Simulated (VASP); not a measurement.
A run of VASP 6.6.1 is set up as follows.

The input INCAR:

```
SYSTEM = AlInN2
  ALGO = Normal
  EDIFF = 1E-6
  ENCUT = 520
  GGA = PS
  GGA_COMPAT = .FALSE.
  ISIF = 2
  ISMEAR = -1
  LASPH = .TRUE.
  LCHARG = .FALSE.
  LREAL = .FALSE.
  LWAVE = .FALSE.
  NBANDS = 51
  NELM = 120
  PREC = Accurate
  SIGMA = 0.05
```

Contents of KPOINTS:

```
k-points
0
G
  6 6 1
  0 0 0
```

File POSCAR:

```
AlInN2
1.0
    3.5369287890      0.0000002887      0.0000000000
   -1.7684646445      3.0630700384      0.0000000000
    0.0000000000      0.0000000000     15.2127867606
Al In N
3 3 6
Direct
    0.6666670000      0.3333330000      0.1412340000
    0.6666670000      0.3333330000      0.4317410000
    0.3333330000      0.6666670000      0.2855670000
    0.6666670000      0.3333330000      0.7831870000
    0.3333330000      0.6666670000      0.5965820000
    0.3333330000      0.6666670000      0.9695970000
    0.3333330000      0.6666670000      0.1163290000
    0.3333330000      0.6666670000      0.4082340000
    0.3333330000      0.6666670000      0.7422230000
    0.6666670000      0.3333330000      0.2637850000
    0.6666670000      0.3333330000      0.5569350000
    0.6666670000      0.3333330000      0.9286150000
```

Potentials or basis: VASP PAW PBE potentials, release 64 (Al, In_d, N).

Command:

```sh
$ cat potpaw_PBE.64/Al/POTCAR potpaw_PBE.64/In_d/POTCAR potpaw_PBE.64/N/POTCAR > POTCAR
$ mpirun -np 1 vasp_std > vasp.out
```

Problem. Predict the largest force.

Solution. 0.020 eV/Å.

Problem. What does it give for the band gap on the k mesh?

Solution. 0.50 eV.

Forces in eV/Å, atoms in the order of the input:
```
Al   0.000  0.000 -0.020
Al   0.000  0.000 -0.006
Al   0.000  0.000 -0.016
In   0.000  0.000 -0.007
In   0.000  0.000 -0.005
In   0.000  0.000 -0.009
N    0.000  0.000  0.019
N    0.000  0.000  0.016
N    0.000  0.000  0.007
N    0.000  0.000  0.014
N    0.000  0.000  0.000
N    0.000  0.000  0.007
```

Caveat: semilocal functionals underestimate gaps, and a narrow one can read as zero; the PAW data sets were made with another functional, which shifts forces and pressure a little; spin-orbit coupling is left out, which moves the levels of the heavy elements.

Cost: the PBEsol single point behind this (12 atoms in its input) took 2.1 min (wall time) on one MPI rank of Intel Xeon (Emerald Rapids). The host was shared with other jobs.
